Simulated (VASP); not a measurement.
# Ag (Pm-3m) in VASP: further runs

Aim: see how the results for Ag move with the level of theory and the settings. Levels: PBEsol, r2SCAN. Tasks: electric field gradients.

All numbers are computed with VASP 6.6.1; they aren't measurements. Logs are shortened: lines on timing, memory, paths and dates and some standing lists are left out, and cuts for length are marked.

## Step 1: The cell of the first run

It takes space group Pm-3m (No. 221, cubic). Conventional cell: a = 2.714 Å, b = 2.714 Å, c = 2.714 Å, α = 90.00°, β = 90.00°, γ = 90.00°. Ag (site symmetry m-3m) has 6 Ag at 2.71 Å within 3.6 Å.

This isn't the form of Ag at room conditions, which is fcc.

## Step 2: Electric field gradients, PBEsol (20.00 Å³/atom)

Contents of INCAR:

```
PREC     = Accurate       # precision mode
ENCUT    = 400            # plane-wave cutoff, eV
EDIFF    = 1E-8           # SCF threshold, eV
ISMEAR   = -1             # smearing method
SIGMA    = 0.05           # smearing width, eV
LREAL    = F              # projectors in reciprocal space
LASPH    = T              # aspherical terms in the spheres
NELM     = 120            # most SCF steps
ALGO     = Normal         # electronic algorithm
ISIF     = 2              # what is computed and relaxed
LWAVE    = F              # write WAVECAR
LCHARG   = F              # write CHGCAR
GGA      = PS             # functional
LEFG     = T            
NBANDS   = 12             # bands
GGA_COMPAT= F
```

Contents of KPOINTS:

```
Automatic mesh
0
Gamma
  12 12 12
```

Contents of POSCAR:

```
Ag
1.0
    2.7142680935      0.0000000000      0.0000000000
    0.0000000000      2.7142680935      0.0000000000
    0.0000000000      0.0000000000      2.7142680935
Ag
1
Direct
    0.0000000000      0.0000000000      0.0000000000
```

Potentials or basis: VASP PAW PBE potentials, release 64 (Ag).

Started as:

```
$ cat potpaw_PBE.64/Ag/POTCAR > POTCAR
$ mpirun -np 1 vasp_std > vasp.out
```

OUTCAR:

```text
PREC = Accurate
   ENCUT = 400
   EDIFF = 1E-8
   ISMEAR = -1
   LREAL = F
   LASPH = T
   NELM = 120
   ISIF = 2
   GGA = PS

 ion  position               nearest neighbor table
   1  0.000  0.000  0.000-

  LATTYP: Found a simple cubic cell.
 ALAT       =     2.7142680935

  Lattice vectors:

 A1 = (   2.7142680935,   0.0000000000,   0.0000000000)
 A2 = (   0.0000000000,   2.7142680935,   0.0000000000)
 A3 = (   0.0000000000,   0.0000000000,   2.7142680935)

Analysis of symmetry for initial positions (statically):
=====================================================================
 Subroutine PRICEL returns:
 Original cell was already a primitive cell.

 Routine SETGRP: Setting up the symmetry group for a
 simple cubic supercell.

 Subroutine GETGRP returns: Found 48 space group operations
 (whereof 48 operations were pure point group operations)
 out of a pool of 48 trial point group operations.

The static configuration has the point symmetry O_h .

Analysis of symmetry for dynamics (positions and initial velocities):
=====================================================================
 Subroutine PRICEL returns:
 Original cell was already a primitive cell.

 Routine SETGRP: Setting up the symmetry group for a
 simple cubic supercell.

 Subroutine GETGRP returns: Found 48 space group operations
 (whereof 48 operations were pure point group operations)
 out of a pool of 48 trial point group operations.

The dynamic configuration has the point symmetry O_h .

 Subroutine INISYM returns: Found 48 space group operations
 (whereof 48 operations are pure point group operations),
 and found     1 'primitive' translations

----------------------------------------------------------------------------------------

                                     Primitive cell

  volume of cell :      19.9967

  direct lattice vectors                    reciprocal lattice vectors
     2.714268093  0.000000000  0.000000000     0.368423444  0.000000000  0.000000000
     0.000000000  2.714268093  0.000000000     0.000000000  0.368423444  0.000000000
     0.000000000  0.000000000  2.714268093     0.000000000  0.000000000  0.368423444

  length of vectors
     2.714268093  2.714268093  2.714268093     0.368423444  0.368423444  0.368423444

  position of ions in fractional coordinates (direct lattice)
     0.000000000  0.000000000  0.000000000

  ion indices of the primitive-cell ions
   primitive index   ion index
                 1           1

----------------------------------------------------------------------------------------

 KPOINTS: Automatic mesh

Automatic generation of k-mesh.
 Grid dimensions read from file:
 generate k-points for:   12   12   12

 Generating k-lattice:

  Cartesian coordinates                     Fractional coordinates (reciprocal lattice)
     0.030701954  0.000000000  0.000000000     0.083333333  0.000000000  0.000000000
     0.000000000  0.030701954  0.000000000     0.000000000  0.083333333  0.000000000
     0.000000000  0.000000000  0.030701954     0.000000000  0.000000000  0.083333333

  Length of vectors
     0.030701954  0.030701954  0.030701954

  Shift w.r.t. Gamma in fractional coordinates (k-lattice)
     0.000000000  0.000000000  0.000000000

 Subroutine IBZKPT returns following result:
 ===========================================

 Found     84 irreducible k-points:

 Following reciprocal coordinates:
            Coordinates               Weight
  0.000000  0.000000  0.000000      1.000000
  0.083333  0.000000  0.000000      6.000000
  0.166667  0.000000  0.000000      6.000000
  0.250000  0.000000  0.000000      6.000000
  0.333333  0.000000  0.000000      6.000000
  0.416667  0.000000  0.000000      6.000000
[... 16 lines left out ...]
  0.333333  0.333333  0.000000     12.000000
  0.416667  0.333333  0.000000     24.000000
 [... further k-points ...]
   k-points           NKPTS =     84   k-points in BZ     NKDIM =     84   number of bands    NBANDS=     12
   number of dos      NEDOS =    301   number of ions     NIONS =      1
   total plane-waves  NPLWV =   5832
   dimension x,y,z NGX =    18 NGY =   18 NGZ =   18
   dimension x,y,z NGXF=    36 NGYF=   36 NGZF=   36
   ions per type =               1
   NGX,Y,Z   is equivalent  to a cutoff of  11.02, 11.02, 11.02 a.u.
   NGXF,Y,Z  is equivalent  to a cutoff of  22.05, 22.05, 22.05 a.u.
 SYSTEM =  unknown system
   PREC   = accura    normal or accurate (medium, high low for compatibility)
   ISTART =      0    job   : 0-new  1-cont  2-samecut
   ICHARG =      2    charge: 1-file 2-atom 10-const
   ISPIN  =      1    spin polarized calculation?
   LNONCOLLINEAR =      F non collinear calculations
   LSORBIT =      F    spin-orbit coupling
   LASPH  =      T    aspherical Exc in radial PAW
   ENCUT  =  400.0 eV  29.40 Ry    5.42 a.u.   4.43  4.43  4.43*2*pi/ulx,y,z
   NELM   =    120;   NELMIN=  2; NELMDL= -5     # of ELM steps
   EDIFF  = 0.1E-07   stopping-criterion for ELM
   LREAL  =      F    real-space projection
   EDIFFG = 0.1E-06   stopping-criterion for IOM
   NSW    =      0    number of steps for IOM
   IBRION =     -1    ionic relax: 0-MD 1-quasi-New 2-CG
   NFREE  =      0    steps in history (QN), initial steepest desc. (CG)
   ISIF   =      2    stress and relaxation
   ISYM   =      2    0-nonsym 1-usesym 2-fastsym
   POTIM  = 0.5000    time-step for ionic-motion
   TEBEG  =    0.0;   TEEND  =   0.0 temperature during run
   PSTRESS=    0.0 pullay stress
   NELECT =      11.0000    total number of electrons
   NUPDOWN=      -1.0000    fix difference up-down
   EMIN   =  10.00;   EMAX   =-10.00  energy-range for DOS
   EFERMI =   0.00;   METHOD = LEGACY
   ISMEAR =    -1;   SIGMA  =   0.05  broadening in eV -4-tet -1-fermi 0-gaus
   EFERMI_NEDOS =   21; number of points for ismear=-14 and -15
   IALGO  =     38    algorithm
   IMIX   =      4    mixing-type and parameters
     AMIX     =   0.40;   BMIX     =  1.00
     AMIX_MAG =   1.60;   BMIX_MAG =  1.00
  volume/ion in A,a.u.               =      20.00       134.94
  Fermi-wavevector in a.u.,A,eV,Ry     =   1.341384  2.534847 24.481097  1.799310
  Thomas-Fermi vector in A             =   2.469621
   LORBIT       =      0    0 simple, 1 ext, 2 COOP (PROOUT), +10 PAW based schemes
   GGA     = PS    functional components
   LHFCALC =     F    Hartree Fock is set to
   AEXX    =    0.0000 exact exchange contribution
   IVDW    =     0    specifies the selected vdW correction
   LEPSILON=     F    determine dielectric tensor
   LRPA    =     F    only Hartree local field effects (RPA)
 non-spin polarized calculation
  energy-cutoff  :      400.00
  volume of cell :       20.00
 maximum number of plane-waves:       380
 NGX is ok and might be reduce to    18
   NGX =  9   NGY =  9   NGZ =  9

 number of electron      10.9999995 magnetization

 Free energy of the ion-electron system (eV)
  ---------------------------------------------------
  ext. energy  EPLUGINS =         0.00000000
  ---------------------------------------------------
  free energy    TOTEN  =        -2.90345942 eV

  energy without entropy =       -2.90012732  energy(sigma->0) =       -2.90179337

 E-fermi :   6.1092     XC(G=0): -11.3982

 val. band max:        6.0421767176   @ k =   0.4167   0.1667   0.1667
 cond. band min:       6.1508006366   @ k =   0.5000   0.0833   0.0833
 fundamental gap:      0.1086239190
 Fermi energy:         6.1091572990

 k-point     1 :       0.0000    0.0000    0.0000
  band No.  band energies     occupation
      1      -0.4921      2.00000
      2       0.2915      2.00000
      3       0.2915      2.00000
      4       3.4194      2.00000
      5       3.4194      2.00000
      6       3.4194      2.00000
      7      20.3068      0.00000
      8      20.3068      0.00000
      9      20.3068      0.00000
     10      25.5554      0.00000
     11      25.5554      0.00000
     12      25.9711      0.00000

 k-point     2 :       0.0833    0.0000    0.0000
  band No.  band energies     occupation
      1      -0.3379      2.00000
      2       0.3119      2.00000
      3       0.4019      2.00000
      4       3.3442      2.00000
      5       3.3442      2.00000
      6       3.4255      2.00000
      7      18.8608      0.00000
      8      20.5486      0.00000
      9      20.5486      0.00000
     10      25.3958      0.00000
     11      25.7681      0.00000
     12      27.4200      0.00000

 k-point     3 :       0.1667    0.0000    0.0000
  band No.  band energies     occupation
      1       0.0163      2.00000
      2       0.3681      2.00000
      3       0.8205      2.00000
      4       3.1449      2.00000
      5       3.1449      2.00000
      6       3.4425      2.00000
      7      16.3335      0.00000
      8      21.2414      0.00000
      9      21.2414      0.00000
     10      24.9610      0.00000
     11      25.7732      0.00000
     12      30.5504      0.00000
[... 286 lines left out ...]
 k-point    23 :       0.3333    0.3333    0.0000
  band No.  band energies     occupation
      1       0.8740      2.00000
      2       0.9943      2.00000
      3       2.7254      2.00000
      4       2.7361      2.00000
      5       2.7868      2.00000
      6       5.4445      2.00000
      7      12.3817      0.00000
      8      15.2757      0.00000
      9      20.9852      0.00000
     10      26.1189      0.00000
     11      26.9331      0.00000
     12      29.3363      0.00000

 k-point    24 :       0.4167    0.3333    0.0000
  band No.  band energies     occupation
      1       0.7576      2.00000
      2       0.9671      2.00000
      3       2.5972      2.00000
      4       2.7928      2.00000
      5       3.1112      2.00000
      6       6.9200      0.00000
      7      10.7517      0.00000
      8      15.8356      0.00000
      9      19.0614      0.00000
     10      26.3372      0.00000
     11      28.2940      0.00000
     12      28.8603      0.00000

 [... further k-points ...]

------------------------ aborting loop because EDIFF is reached ----------------------------------------

  FORCE on cell =-STRESS in cart. coord.  units (eV):
  Direction    XX          YY          ZZ          XY          YZ          ZX
  --------------------------------------------------------------------------------------
  -------------------------------------------------------------------------------------
  Total       -0.3758858     -0.3758858     -0.3758858      0.0000000     -0.0000000      0.0000000
  in kB      -30.1167624    -30.1167624    -30.1167624      0.0000000     -0.0000000      0.0000000
  external PRESSURE =     -30.1167624 kB  Pullay stress =       0.0000000 kB

 VOLUME and BASIS-vectors are now :
 -----------------------------------------------------------------------------
  energy-cutoff  :      400.00
  volume of cell :       20.00
      direct lattice vectors                 reciprocal lattice vectors
     2.714268093  0.000000000  0.000000000     0.368423444  0.000000000  0.000000000
     0.000000000  2.714268093  0.000000000     0.000000000  0.368423444  0.000000000
     0.000000000  0.000000000  2.714268093     0.000000000  0.000000000  0.368423444

 POSITION                                       TOTAL-FORCE (eV/Angst)
 -----------------------------------------------------------------------------------
      0.00000      0.00000      0.00000         0.000000      0.000000      0.000000
 -----------------------------------------------------------------------------------
    total drift:                               -0.000000      0.000000      0.000000

  FREE ENERGIE OF THE ION-ELECTRON SYSTEM (eV)
  ---------------------------------------------------
  free  energy   TOTEN  =        -2.9034594247 eV

  energy  without entropy=       -2.9001273167  energy(sigma->0) =       -2.90179337

 Electric field gradients (V/A^2)
---------------------------------------------------------------------
 ion       V_xx      V_yy      V_zz      V_xy      V_xz      V_yz
---------------------------------------------------------------------
   1      -0.000    -0.000     0.000    -0.000    -0.000     0.000
---------------------------------------------------------------------

 Electric field gradients after diagonalization (V/A^2)
 (convention: |V_zz| > |V_xx| > |V_yy|)
----------------------------------------------------------------------
 ion       V_xx      V_yy      V_zz     asymmetry (V_yy - V_xx)/ V_zz
----------------------------------------------------------------------
   1      -0.000    -0.000     0.000       0.299
----------------------------------------------------------------------

           NMR quadrupolar parameters

 Cq : quadrupolar parameter    Cq=e*Q*V_zz/h
 eta: asymmetry parameters     (V_yy - V_xx)/ V_zz
 Q  : nuclear electric quadrupole moment in mb (millibarn)
----------------------------------------------------------------------
 ion       Cq(MHz)       eta       Q (mb)
----------------------------------------------------------------------
   1       0.000       0.299       1.000
----------------------------------------------------------------------
```

Wall time 12 s (1 thread of Intel Xeon 8481C, shared host); peak memory 0.12 GiB.

What came out:

```
Free energy                             : -2.9035 eV
Pressure                                : -3.0 GPa
Band gap on the k mesh                  : zero (an odd number of electrons rules out a gap without spin polarisation)
Largest electric field gradient by atom : under 0.05 V/Å² on every atom
```

Caveat: the cell stands under tension; the PAW data sets were made with another functional, which shifts forces and pressure a little.

(Part 1 of 2 ends here.)

The gap in the log of VASP goes by the Fermi energy; the results here count the filled bands.